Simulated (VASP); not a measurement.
Runs of VASP 6.6.1 on In3As. The structure is that of space group Pm-3m (No. 221), or close to it. The cells are those of the table. 

| cell | gap on the mesh (eV) | pressure (GPa) |
| --- | --- | --- |
| a = 4.502, b = 4.592 Å, 4 atoms | none | -1.2 |
| a = 4.502, b = 4.638 Å, 4 atoms | none | (a) |
| a = 4.502, b = 4.660 Å, 4 atoms | none | -1.9 |
| a = 4.502, b = 4.547 Å, 4 atoms | none | -0.6 |

Alike in all rows: task single point; level PBEsol+D3(BJ); potentials or basis VASP PAW PBE potentials, release 64 (In_d, As); no spin polarisation; k mesh 10 × 10 × 10; cutoff (eV) 520; smearing gaussian 0.15 eV.

Question: Fill in the values left out.

Answer: (a) -1.7.

Caveats: the PAW data sets were made with another functional, which shifts forces and pressure a little; spin-orbit coupling is left out, which moves the levels of the heavy elements.

A k mesh can miss the band edges, and the runs leave out spin-orbit coupling on As, In.

A gap of «none» marks levels without a gap at the run's occupations.

Time and hardware: 4 timed runs behind this (PBEsol+D3(BJ) single point; inputs of 4 atoms) took 3.1 to 3.3 min of wall time each, on one MPI rank of Intel Xeon 6975P-C (Granite Rapids). Launch command: `mpirun -np 1 vasp_std > vasp.out`. The hosts were shared with other jobs, which can slow a run.
